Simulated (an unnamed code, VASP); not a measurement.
## Si in VASP and in the unnamed code

The input INCAR:

```
SYSTEM = Si
PREC = Accurate
ENCUT = 520
EDIFF = 1E-6
ISMEAR = -1
SIGMA = 0.1
LREAL = .FALSE.
LASPH = .TRUE.
NELM = 100
ALGO = Normal
ISIF = 2
LWAVE = .FALSE.
LCHARG = .FALSE.
GGA = CA
NBANDS = 13
```

KPOINTS

```
Automatic mesh
0
G
  11 11 16
  0 0 0
```

Contents of POSCAR:

```
Si
1.0
    4.3583262304      0.0000000000      0.0000000000
   -2.1791631152      3.7744212335      0.0000000000
    0.0000000000      0.0000000000      2.4996586381
Si
3
Direct
    1.0000000000      0.0000000000      0.0000000000
    0.3333333333      0.6666666667      0.5000000000
    0.6666666667      0.3333333333      0.5000000000
```

Input for the unnamed code:

```yaml
crystal:
  lattice:
    - [4.3583262304, 0.0, 0.0]
    - [-2.1791631152, 3.7744212335, 0.0]
    - [0.0, 0.0, 2.4996586381]
  atoms:
    - { symbol: Si, position: [1.0, 0.0, 0.0] }
    - { symbol: Si, position: [0.3333333333, 0.6666666667, 0.5] }
    - { symbol: Si, position: [0.6666666667, 0.3333333333, 0.5] }
hamiltonian:
  xc: lda
  pseudopotentials:
    kind: paw
    paw:
      Si: "pseudopotentials/Si.paw"
basis:
  ecutwfc: 420
  fft_grid_basis: typed
kpoints:
  mp_grid: { grid: [11, 11, 16], shift: [0, 0, 0] }
magnetization:
  spin_polarized: false
scf:
  occupations: { method: fermi_dirac, width: 0.1 }
output:
  stress: true
```

Alike in both runs: task single point; functional LDA; k mesh 11 × 11 × 16; occupations fermi-dirac, width 0.1 eV; no spin polarisation.

|  | VASP | unnamed code |
| --- | --- | --- |
| version | VASP 6.6.1 | unnamed code |
| potentials or method | VASP PAW LDA potentials, release 64 (Si), cutoff 520 eV | plane waves (420 eV) with PAW, scalar-relativistic |
| valence electrons in the cell | 12 | 12 |

The unnamed code gave:

```
pressure (GPa)                                                : 4.5
traceless stress, the component that is largest in VASP (GPa) : 0.11
```

**Question.** What did VASP give for the same quantities?

**Answer.** Pressure (GPa): 4.6; traceless stress, the component that is largest in VASP (GPa): 0.12.

LDA's correlation is that of Perdew and Zunger in VASP and of Perdew and Wang (1992) in the unnamed code.
